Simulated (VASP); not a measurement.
# C10N in VASP: a series of runs

C10N is run at these levels: PBE+D3(BJ); tasks: single point.

All numbers are computed with VASP 6.6.1; they aren't measurements. Logs are shortened: lines on timing, memory, paths and dates and some standing lists are left out, and cuts for length are marked.

### Step 1. The cell of the first run

The cell holds a slab with vacuum, 22 atoms: a = 5.030 Å, b = 3.557 Å, c = 23.375 Å, α = 90.00°, β = 90.00°, γ = 90.00°.

### Step 2. Single point, PBE+D3(BJ)

INCAR

```
SYSTEM = C10N
PREC     = Accurate       ! precision mode
ENCUT    = 520            ! plane-wave cutoff, eV
EDIFF    = 1E-6           ! SCF threshold, eV
ISMEAR   = 0              ! smearing method
SIGMA    = 0.05           ! smearing width, eV
LREAL    = Auto         
LASPH    = .True.         ! aspherical terms in the spheres
NELM     = 80             ! most SCF steps
ALGO     = Normal         ! electronic algorithm
ISIF     = 2              ! what is computed and relaxed
LWAVE    = .False.        ! write WAVECAR
LCHARG   = .False.        ! write CHGCAR
LDIPOL   = .True.       
IDIPOL   = 3            
DIPOL    = 0.5 0.5 0.300
GGA      = PE             ! functional
IVDW     = 12             ! dispersion correction
NBANDS   = 62             ! bands
```

KPOINTS

```
regular mesh
0
Gamma
  5 8 1
  0 0 0
```

POSCAR

```
C10N
1.0
    5.0304222913      0.0000000000      0.0000000000
    0.0000000000      3.5570457144      0.0000000000
    0.0000000000      0.0000000000     23.3751415636
C N
20 2
Direct
    0.2500000000      0.0000000000      0.1711219583
    0.7500000000      0.0000000000      0.1711219583
    0.0000000000      0.2500000000      0.1711219583
    0.5000000000      0.2500000000      0.1711219583
    0.0000000000      0.5000000000      0.2249229405
    0.5000000000      0.5000000000      0.2249229405
    0.2500000000      0.7500000000      0.2249229405
    0.7500000000      0.7500000000      0.2249229405
    0.2500000000      0.0023818349      0.2785827709
    0.7500000000      0.0023818349      0.2785827709
    0.0000000000      0.2476181651      0.2785827709
    0.5000000000      0.2476181651      0.2785827709
    0.0000000000      0.5094747643      0.3338767234
    0.5000000000      0.5094747643      0.3338767234
    0.2500000000      0.7405252357      0.3338767234
    0.7500000000      0.7405252357      0.3338767234
    0.2500000000      0.0286707462      0.3796829011
    0.7500000000      0.0286707462      0.3796829011
    0.0000000000      0.2213292538      0.3796829011
    0.5000000000      0.2213292538      0.3796829011
    0.5000000000      0.2786707462      0.5037463209
    0.5000000000      0.2786707462      0.5508048595
```

Potentials or basis: VASP PAW PBE potentials, release 64 (C, N).

Started as:

```
$ cat potpaw_PBE.64/C/POTCAR potpaw_PBE.64/N/POTCAR > POTCAR
$ mpirun -np 1 vasp_std > vasp.out
```

OUTCAR:

```text
SYSTEM = C10N
   PREC = Accurate
   ENCUT = 520
   EDIFF = 1E-6
   ISMEAR = 0
   LREAL = Auto
   LASPH = .True.
   NELM = 80
   ISIF = 2
   GGA = PE
   IVDW = 12
 IVDW          = 12

 ion  position               nearest neighbor table
   1  0.250  0.000  0.171-   3 1.54   4 1.54   7 1.54
   2  0.750  0.000  0.171-   3 1.54   4 1.54   8 1.54
   3  0.000  0.250  0.171-   1 1.54   2 1.54   5 1.54
   4  0.500  0.250  0.171-   1 1.54   2 1.54   6 1.54
   5  0.000  0.500  0.225-   7 1.54   8 1.54   3 1.54  11 1.54
   6  0.500  0.500  0.225-   7 1.54   8 1.54   4 1.54  12 1.54
   7  0.250  0.750  0.225-   5 1.54   6 1.54   1 1.54   9 1.54
   8  0.750  0.750  0.225-   5 1.54   6 1.54   2 1.54  10 1.54
   9  0.250  0.002  0.279-  11 1.53  12 1.53   7 1.54  15 1.59
  10  0.750  0.002  0.279-  11 1.53  12 1.53   8 1.54  16 1.59
  11  0.000  0.248  0.279-   9 1.53  10 1.53   5 1.54  13 1.59
  12  0.500  0.248  0.279-   9 1.53  10 1.53   6 1.54  14 1.59
  13  0.000  0.509  0.334-  19 1.48  16 1.50  15 1.50  11 1.59
  14  0.500  0.509  0.334-  20 1.48  16 1.50  15 1.50  12 1.59
  15  0.250  0.741  0.334-  17 1.48  14 1.50  13 1.50   9 1.59
  16  0.750  0.741  0.334-  18 1.48  14 1.50  13 1.50  10 1.59
  17  0.250  0.029  0.380-  19 1.43  20 1.43  15 1.48
  18  0.750  0.029  0.380-  19 1.43  20 1.43  16 1.48
  19  0.000  0.221  0.380-  17 1.43  18 1.43  13 1.48
  20  0.500  0.221  0.380-  17 1.43  18 1.43  14 1.48
  21  0.500  0.279  0.504-  22 1.10
  22  0.500  0.279  0.551-  21 1.10

  LATTYP: Found a simple orthorhombic cell.
 ALAT       =     3.5570457144
 B/A-ratio  =     1.4142135624
 C/A-ratio  =     6.5715044001

  Lattice vectors:

 A1 = (   0.0000000000,  -3.5570457144,   0.0000000000)
 A2 = (   5.0304222913,   0.0000000000,   0.0000000000)
 A3 = (   0.0000000000,   0.0000000000,  23.3751415636)

Analysis of symmetry for initial positions (statically):
=====================================================================
 Subroutine PRICEL returns:
 Original cell was already a primitive cell.

 Routine SETGRP: Setting up the symmetry group for a
 simple orthorhombic supercell.

 Subroutine GETGRP returns: Found  2 space group operations
 (whereof  2 operations were pure point group operations)
 out of a pool of  8 trial point group operations.

The static configuration has the point symmetry C_1h.

Analysis of symmetry for dynamics (positions and initial velocities):
=====================================================================
 Subroutine PRICEL returns:
 Original cell was already a primitive cell.

 Routine SETGRP: Setting up the symmetry group for a
 simple orthorhombic supercell.

 Subroutine GETGRP returns: Found  2 space group operations
 (whereof  2 operations were pure point group operations)
 out of a pool of  8 trial point group operations.

The dynamic configuration has the point symmetry C_1h.

 Subroutine INISYM returns: Found  2 space group operations
 (whereof  2 operations are pure point group operations),
 and found     1 'primitive' translations

----------------------------------------------------------------------------------------

                                     Primitive cell

  volume of cell :     418.2617

  direct lattice vectors                    reciprocal lattice vectors
     5.030422291  0.000000000  0.000000000     0.198790468  0.000000000  0.000000000
     0.000000000  3.557045714  0.000000000     0.000000000  0.281132175  0.000000000
     0.000000000  0.000000000 23.375141564     0.000000000  0.000000000  0.042780490

  length of vectors
     5.030422291  3.557045714 23.375141564     0.198790468  0.281132175  0.042780490

  position of ions in fractional coordinates (direct lattice)
     0.250000000  0.000000000  0.171121958
     0.750000000  0.000000000  0.171121958
     0.000000000  0.250000000  0.171121958
     0.500000000  0.250000000  0.171121958
     0.000000000  0.500000000  0.224922941
     0.500000000  0.500000000  0.224922941
[... 14 lines left out ...]
     0.500000000  0.278670746  0.503746321
     0.500000000  0.278670746  0.550804859

  ion indices of the primitive-cell ions
   primitive index   ion index
                 1           1
                 2           2
                 3           3
                 4           4
                 5           5
                 6           6
[... 14 lines left out ...]
                21          21
                22          22

----------------------------------------------------------------------------------------

 KPOINTS: regular mesh

Automatic generation of k-mesh.
 Grid dimensions read from file:
 generate k-points for:    5    8    1

 Generating k-lattice:

  Cartesian coordinates                     Fractional coordinates (reciprocal lattice)
     0.039758094  0.000000000  0.000000000     0.200000000  0.000000000  0.000000000
     0.000000000  0.035141522  0.000000000     0.000000000  0.125000000  0.000000000
     0.000000000  0.000000000  0.042780490     0.000000000  0.000000000  1.000000000

  Length of vectors
     0.039758094  0.035141522  0.042780490

  Shift w.r.t. Gamma in fractional coordinates (k-lattice)
     0.000000000  0.000000000  0.000000000

 Subroutine IBZKPT returns following result:
 ===========================================

 Found     15 irreducible k-points:

 Following reciprocal coordinates:
            Coordinates               Weight
  0.000000  0.000000  0.000000      1.000000
  0.200000  0.000000  0.000000      2.000000
  0.400000  0.000000  0.000000      2.000000
  0.000000  0.125000  0.000000      2.000000
  0.200000  0.125000  0.000000      4.000000
  0.400000  0.125000  0.000000      4.000000
  0.000000  0.250000  0.000000      2.000000
  0.200000  0.250000  0.000000      4.000000
  0.400000  0.250000  0.000000      4.000000
  0.000000  0.375000  0.000000      2.000000
  0.200000  0.375000  0.000000      4.000000
  0.400000  0.375000  0.000000      4.000000
  0.000000  0.500000  0.000000      1.000000
  0.200000  0.500000  0.000000      2.000000
  0.400000  0.500000  0.000000      2.000000
   k-points           NKPTS =     15   k-points in BZ     NKDIM =     15   number of bands    NBANDS=     62
   number of dos      NEDOS =    301   number of ions     NIONS =     22
   total plane-waves  NPLWV = 201600
   dimension x,y,z NGX =    40 NGY =   28 NGZ =  180
   dimension x,y,z NGXF=    80 NGYF=   56 NGZF=  360
   ions per type =              20   2
   NGX,Y,Z   is equivalent  to a cutoff of  13.22, 13.09, 12.80 a.u.
   NGXF,Y,Z  is equivalent  to a cutoff of  26.44, 26.17, 25.60 a.u.
 SYSTEM =  C10N
   PREC   = accura    normal or accurate (medium, high low for compatibility)
   ISTART =      0    job   : 0-new  1-cont  2-samecut
   ICHARG =      2    charge: 1-file 2-atom 10-const
   ISPIN  =      1    spin polarized calculation?
   LNONCOLLINEAR =      F non collinear calculations
   LSORBIT =      F    spin-orbit coupling
   LASPH  =      T    aspherical Exc in radial PAW
   ENCUT  =  520.0 eV  38.22 Ry    6.18 a.u.   9.35  6.61 43.46*2*pi/ulx,y,z
   NELM   =     80;   NELMIN=  2; NELMDL= -5     # of ELM steps
   EDIFF  = 0.1E-05   stopping-criterion for ELM
   LREAL  =      T    real-space projection
   EDIFFG = 0.1E-04   stopping-criterion for IOM
   NSW    =      0    number of steps for IOM
   IBRION =     -1    ionic relax: 0-MD 1-quasi-New 2-CG
   NFREE  =      0    steps in history (QN), initial steepest desc. (CG)
   ISIF   =      2    stress and relaxation
   ISYM   =      2    0-nonsym 1-usesym 2-fastsym
   POTIM  = 0.5000    time-step for ionic-motion
   TEBEG  =    0.0;   TEEND  =   0.0 temperature during run
   PSTRESS=    0.0 pullay stress
   NELECT =      90.0000    total number of electrons
   NUPDOWN=      -1.0000    fix difference up-down
   EMIN   =  10.00;   EMAX   =-10.00  energy-range for DOS
   EFERMI =   0.00;   METHOD = LEGACY
   ISMEAR =     0;   SIGMA  =   0.05  broadening in eV -4-tet -1-fermi 0-gaus
   EFERMI_NEDOS =   21; number of points for ismear=-14 and -15
   IALGO  =     38    algorithm
   IMIX   =      4    mixing-type and parameters
     AMIX     =   0.40;   BMIX     =  1.00
     AMIX_MAG =   1.60;   BMIX_MAG =  1.00
  volume/ion in A,a.u.               =      19.01       128.30
  Fermi-wavevector in a.u.,A,eV,Ry     =   0.981009  1.853838 13.093954  0.962378
  Thomas-Fermi vector in A             =   2.111983
   LORBIT       =      0    0 simple, 1 ext, 2 COOP (PROOUT), +10 PAW based schemes
   GGA     = PE    functional components
   LHFCALC =     F    Hartree Fock is set to
   AEXX    =    0.0000 exact exchange contribution
   IVDW    =    12    specifies the selected vdW correction
   LEPSILON=     F    determine dielectric tensor
   LRPA    =     F    only Hartree local field effects (RPA)
 non-spin polarized calculation
 Gauss-broadening in eV      SIGMA  =   0.05
  energy-cutoff  :      520.00
  volume of cell :      418.26
 maximum number of plane-waves:     11309
 NGX is ok and might be reduce to    40

 dipolmoment           0.000000      0.000000      0.121368 electrons x Angstroem

 number of electron      90.0000008 magnetization

 dipolmoment           0.000000      0.000000     -0.064589 electrons x Angstroem

 Free energy of the ion-electron system (eV)
  ---------------------------------------------------
  ext. energy  EPLUGINS =         0.00000000
  ---------------------------------------------------
  free energy    TOTEN  =      -185.08049231 eV

  energy without entropy =     -185.07552065  energy(sigma->0) =     -185.07800648

 E-fermi :  -1.0340     XC(G=0):  -5.1270

 val. band max:       -1.0483235890   @ k =   0.4000   0.5000   0.0000
 cond. band min:      -0.9893761089   @ k =   0.4000   0.5000   0.0000
 fundamental gap:      0.0589474801
 Fermi energy:        -1.0339615055

 k-point     1 :       0.0000    0.0000    0.0000
  band No.  band energies     occupation
      1     -24.3517      2.00000
      2     -22.5516      2.00000
      3     -20.6786      2.00000
      4     -18.1066      2.00000
      5     -18.1034      2.00000
      6     -17.6417      2.00000
[... 889 lines left out ...]
     56       6.9026      0.00000
     57       7.1620      0.00000
 [bands above 57 left out]

------------------------ aborting loop because EDIFF is reached ----------------------------------------

 vacuum level on the upper side and lower side of the slab       (xc-potential included)        -0.440         0.174

 Edisp (eV)   -3.13451

 E8    (eV) :    -0.9372

  FORCE on cell =-STRESS in cart. coord.  units (eV):
  Direction    XX          YY          ZZ          XY          YZ          ZX
  --------------------------------------------------------------------------------------
  -------------------------------------------------------------------------------------
  Total      -8.25183    11.18975    -1.26271     0.00000     0.15934     0.00000
  in kB     -31.60915    42.86304    -4.83690     0.00000     0.61037     0.00000
  external pressure =        2.14 kB  Pullay stress =        0.00 kB

 VOLUME and BASIS-vectors are now :
 -----------------------------------------------------------------------------
  energy-cutoff  :      520.00
  volume of cell :      418.26
      direct lattice vectors                 reciprocal lattice vectors
     5.030422291  0.000000000  0.000000000     0.198790468  0.000000000  0.000000000
     0.000000000  3.557045714  0.000000000     0.000000000  0.281132175  0.000000000
     0.000000000  0.000000000 23.375141564     0.000000000  0.000000000  0.042780490

 POSITION                                       TOTAL-FORCE (eV/Angst)
 -----------------------------------------------------------------------------------
      1.25761      0.00000      4.00000        -0.005667      4.261108      0.945827
      3.77282      0.00000      4.00000         0.005667      4.261108      0.945827
      0.00000      0.88926      4.00000         0.000000     -4.267163      0.952254
      2.51521      0.88926      4.00000         0.000000     -4.249867      0.935967
      0.00000      1.77852      5.25761         0.000000      1.059284     -0.988207
      2.51521      1.77852      5.25761         0.000000      1.067997     -0.958232
[... 14 lines left out ...]
      2.51521      0.99124     11.77514         0.000000      0.095128     -1.881116
      2.51521      0.99124     12.87514         0.000000     -0.020631      2.174969
 -----------------------------------------------------------------------------------
    total drift:                                0.000000      0.000992     -0.035175

  FREE ENERGIE OF THE ION-ELECTRON SYSTEM (eV)
  ---------------------------------------------------
  free  energy   TOTEN  =      -188.2149978582 eV

  energy  without entropy=     -188.2100261985  energy(sigma->0) =     -188.21251203

 vacuum level on the upper side and lower side of the slab         4.226         4.860
```

Run time: 16 min. Hardware: 1 thread of Intel Xeon Platinum 8275CL at 3.00GHz (Skylake/Cascade Lake), shared host; peak memory 0.6 GiB.

Results:

```yaml
Free_energy: -188.2150 eV
Largest_force: 4.372 eV/Å
Band_gap_on_the_k_mesh: zero (bands 45 and 46 overlap by 0.02 eV)
Dispersion_energy_per_atom: -0.142 eV
```

Forces on the atoms (eV/Å):
```
C   -0.006  4.261  0.946
C    0.006  4.261  0.946
C    0.000 -4.267  0.952
C    0.000 -4.250  0.936
C    0.000  1.059 -0.988
C    0.000  1.068 -0.958
C   -0.002 -1.060 -0.975
C    0.002 -1.060 -0.975
C    0.000 -0.014 -0.003
C    0.000 -0.014 -0.003
C    0.000  0.003  0.031
C    0.000 -0.016 -0.014
C    0.000  0.024 -0.022
C    0.000 -0.003  0.031
C    0.024  0.023 -0.030
C   -0.024  0.023 -0.030
C   -0.013 -0.034  0.052
C    0.013 -0.034  0.052
C    0.000  0.011  0.081
C    0.000 -0.057 -0.322
N    0.000  0.095 -1.881
N    0.000 -0.021  2.175
```

Levels at points of the mesh, in eV from the Fermi level:
| k point | band 43 | band 44 | band 45 | band 46 | band 47 | band 48 |
| --- | --- | --- | --- | --- | --- | --- |
| (0.00, 0.00, 0.00) | -0.72 | -0.70 | -0.05 | -0.04 | 0.15 | 1.51 |
| (0.00, 0.50, 0.00) | -0.35 | -0.16 | -0.15 | 0.14 | 0.64 | 0.65 |

Caveat: the standard files for N, O and F lose accuracy on very short bonds.

### Step 3. Single point, PBE+D3(BJ)

INCAR

```
SYSTEM = C10N
  ALGO = Normal
  DIPOL = 0.5 0.5 0.300
  EDIFF = 1E-7
  ENCUT = 520
  GGA = PE
  IDIPOL = 3
  ISIF = 2
  ISMEAR = 0
  IVDW = 12
  LASPH = .True.
  LCHARG = .False.
  LDIPOL = .True.
  LREAL = Auto
  LWAVE = .False.
  NBANDS = 62
  NELM = 60
  PREC = Accurate
  SIGMA = 0.05
```

KPOINTS

```
k-points
0
Gamma
  5 8 1
  0 0 0
```

POSCAR: that of step 2 with these lines changed.

```diff
@@ -28,3 +28,3 @@
     0.5000000000      0.2213292538      0.3796829011
-    0.5000000000      0.2786707462      0.5037463209
-    0.5000000000      0.2786707462      0.5508048595
+    0.5000000000      0.7786707462      0.5037463209
+    0.5000000000      0.7786707462      0.5508048595
```

Potentials or basis: VASP PAW PBE potentials, release 64 (C, N).

Started as:

```
$ cat potpaw_PBE.64/C/POTCAR potpaw_PBE.64/N/POTCAR > POTCAR
$ mpirun -np 1 vasp_std > vasp.out
```

Wall time 17 min (1 thread of Intel Xeon Platinum 8275CL at 3.00GHz (Skylake/Cascade Lake), shared host); peak memory 0.6 GiB.

The run converged. Its results:

| Item | Value |
| --- | --- |
| Free energy | -188.2835 eV |
| Largest force | 4.367 eV/Å |
| Band gap on the k mesh | zero (bands 45 and 46 overlap by 0.03 eV) |
| Dispersion energy per atom | -0.143 eV |

Forces in eV/Å, atoms in the order of the input:
```
C   -0.001  4.260  0.944
C    0.001  4.260  0.944
C    0.000 -4.255  0.949
C    0.000 -4.264  0.943
C    0.000  1.061 -0.982
C    0.000  1.068 -0.963
C   -0.002 -1.067 -0.975
C    0.002 -1.067 -0.975
C   -0.001  0.000  0.007
C    0.001  0.000  0.007
C    0.000  0.000  0.025
C    0.000  0.004 -0.014
C    0.000  0.016 -0.035
C    0.000 -0.021  0.012
C    0.006 -0.010 -0.002
C   -0.006 -0.010 -0.002
C   -0.004  0.027 -0.018
C    0.004  0.027 -0.018
C    0.000  0.011  0.079
C    0.000  0.022  0.000
N    0.000 -0.076 -2.095
N    0.000  0.016  2.169
```

Levels at points of the mesh, in eV from the Fermi level:
```tsv
k point	band 41	band 42	band 43	band 44	band 45	band 46	band 47	band 48	band 49	band 50
(0.00, 0.00, 0.00)	-1.33	-0.80	-0.72	-0.70	-0.05	-0.04	0.16	1.51	3.24	3.34
(0.00, 0.50, 0.00)	-2.57	-0.54	-0.36	-0.16	-0.16	0.14	0.63	0.64	1.06	2.82
```

Caveat: the standard files for N, O and F lose accuracy on very short bonds.

### Step 4. Single point, PBE+D3(BJ)

INCAR

```
SYSTEM = C10N
PREC = Accurate ; ENCUT = 520
EDIFF = 1E-6 ; ISMEAR = 0
SIGMA = 0.05 ; LREAL = Auto
LASPH = .TRUE. ; NELM = 60
ALGO = Normal ; ISIF = 2
LWAVE = .FALSE. ; LCHARG = .FALSE.
LDIPOL = .TRUE. ; IDIPOL = 3
DIPOL = 0.5 0.5 0.300 ; GGA = PE
IVDW = 12 ; NBANDS = 62
```

KPOINTS

```
regular mesh
0
G
  5 8 1
  0 0 0
```

POSCAR: that of step 3 with these lines changed.

```diff
@@ -28,3 +28,3 @@
     0.5000000000      0.2213292538      0.3796829011
-    0.5000000000      0.7786707462      0.5037463209
-    0.5000000000      0.7786707462      0.5508048595
+    0.2500000000      0.0286707462      0.5037463209
+    0.2500000000      0.0286707462      0.5508048595
```

Started as:

```
$ cat potpaw_PBE.64/C/POTCAR potpaw_PBE.64/N/POTCAR > POTCAR
$ mpirun -np 1 vasp_std > vasp.out
```

Wall time 14 min (1 thread of Intel Xeon Platinum 8488C (Sapphire Rapids), shared host); peak memory 0.6 GiB.

It converged, with:

* Free energy: -188.2025 eV
* Largest force: 4.372 eV/Å
* Band gap on the k mesh: zero (bands 45 and 46 overlap by 0.02 eV)
* Dispersion energy per atom: -0.142 eV

Forces in eV/Å, atoms in the order of the input:
```
C    0.000  4.248  0.938
C    0.000  4.268  0.950
C   -0.006 -4.261  0.945
C    0.006 -4.261  0.945
C   -0.001  1.060 -0.975
C    0.001  1.060 -0.975
C    0.000 -1.066 -0.958
C    0.000 -1.059 -0.988
C    0.000  0.012 -0.017
C    0.000 -0.003  0.031
C    0.001  0.013 -0.004
C   -0.001  0.013 -0.004
C    0.023 -0.022 -0.028
C   -0.023 -0.022 -0.028
C    0.000  0.014  0.023
C    0.000 -0.027 -0.022
C    0.000  0.028 -0.312
C    0.000 -0.006  0.083
C   -0.019  0.028  0.030
C    0.019  0.028  0.030
N    0.000 -0.058 -1.847
N    0.000  0.012  2.183
```

Levels at points of the mesh, in eV from the Fermi level:
```csv
k point,band 41,band 42,band 43,band 44,band 45,band 46,band 47,band 48,band 49,band 50
"(0.00, 0.00, 0.00)",-1.33,-0.80,-0.72,-0.70,-0.05,-0.04,0.15,1.50,3.14,3.30
"(0.00, 0.50, 0.00)",-2.57,-0.55,-0.34,-0.16,-0.15,0.14,0.63,0.65,0.95,2.74
```

Caveat: the standard files for N, O and F lose accuracy on very short bonds.

(Continued in part 2 of 2.)

The gap in the log of VASP goes by the Fermi energy; the results here count the filled bands.